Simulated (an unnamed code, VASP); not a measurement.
## ZnS in VASP and in the unnamed code

```xyz
8
Lattice="5.3890 0.0000 0.0000 0.0000 -5.3890 0.0000 0.0000 0.0000 -5.3890" Properties=species:S:1:pos:R:3 pbc="T T T"
Zn    0.1591   -0.1591    0.0000
Zn    2.6945   -2.6945    0.0000
Zn    2.6945    0.0000   -2.6945
Zn    0.0000   -2.6945   -2.6945
S     4.0418   -4.0418   -4.0418
S     1.3473   -1.3473   -4.0418
S     1.3473   -4.0418   -1.3473
S     4.0418   -1.3473   -1.3473
```

Alike in both runs: task single point; functional r2SCAN; k mesh 4 × 4 × 4; occupations gaussian, width 0.05 eV; no spin polarisation.

|  | VASP | unnamed code |
| --- | --- | --- |
| version | VASP 6.6.1 | unnamed code |
| potentials or method | VASP PAW PBE potentials, release 64 (Zn, S) | scalar-relativistic, plane waves, PAW |
| plane-wave cutoff (eV) | 520 | 500 |
| valence electrons in the cell | 72 | 72 |

|  | VASP | unnamed code | unnamed code less VASP |
| --- | --- | --- | --- |
| gap on the k mesh at the Fermi level (eV) | 2.64 | 2.63 | -0.009 |
| least direct gap on the mesh (eV) | 2.64 | 2.63 | -0.009 |
| pressure (GPa) | 0.6 | 0.5 | -0.08 |
| traceless stress, the component that is largest in VASP (GPa) | -1.04 | -1.03 | +0.012 |
| rms of the force components (eV/Å) | 0.469 | 0.468 | -0.0012 |

VASP's potentials were made for PBE, not for r2SCAN. Atom by atom the forces differ by 0.004 eV/Å (rms over components). With one functional, cell and mesh, what is left measures potentials, basis and numerics.

Run times:

- unnamed code: 36 s of wall time on 1 thread of an Intel Xeon at 2.7 GHz, started by `dft run input.yaml --threads 1 --pin off --max-ram 2560MiB --backend cpu --events-out ev --progress --plain --runs-dir out`.

Each time is that of a single run on a host shared with other jobs, which can slow it. A run may also have computed things that aren't shown. The unnamed code was a development build.
